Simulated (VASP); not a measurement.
Wanted: the native input for a VASP 6.6.1 run.

| Item | Value |
| --- | --- |
| Task | single point |
| Functional | PBE |
| Potentials or basis | VASP PAW PBE potentials, release 64 (Mg, Se) |
| Cutoff | 600 eV |
| k mesh | 12 × 12 × 12 |
| Occupations | gaussian, width 0.01 eV |
| Spin | no spin polarisation |
| Dipole correction | no |
| Further INCAR settings | ALGO = Normal; EDIFF = 1e-06; NBANDS = 11 |

The structure of MgSe lies in POSCAR:

```
MgSe
1.0
    0.0000000000      2.7362693762      2.7362693762
    2.7362693762      0.0000000000      2.7362693762
    2.7362693762      2.7362693762      0.0000000000
Mg Se
1 1
Direct
    0.0000000000      0.0000000000      0.0000000000
    0.5000000000      0.5000000000      0.5000000000
```

The input as run:

INCAR

```
SYSTEM = MgSe
PREC = Accurate ; ENCUT = 600
EDIFF = 1E-6 ; ISMEAR = 0
SIGMA = 0.01 ; LREAL = .False.
LASPH = .True. ; NELM = 120
ALGO = Normal ; ISIF = 2
LWAVE = .False. ; LCHARG = .True.
GGA = PE ; LELF = .True.
LVHAR = .True. ; NBANDS = 11
GGA_COMPAT = .False.
```

KPOINTS

```
Automatic mesh
0
Gamma
  12 12 12
  0 0 0
```

Potentials or basis: VASP PAW PBE potentials, release 64 (Mg, Se).

Launch:

```bash
$ cat potpaw_PBE.64/Mg/POTCAR potpaw_PBE.64/Se/POTCAR > POTCAR
$ mpirun -np 1 vasp_std > vasp.out
```

It gave:

```json
{
 "Pressure": "1.1 GPa",
 "Band gap on the k mesh": "1.78 eV, indirect (least direct gap 2.52 eV)"
}
```

Wall time 41 s on 1 thread of Intel Xeon 8259CL, on a shared host, peak memory 0.2 GiB.
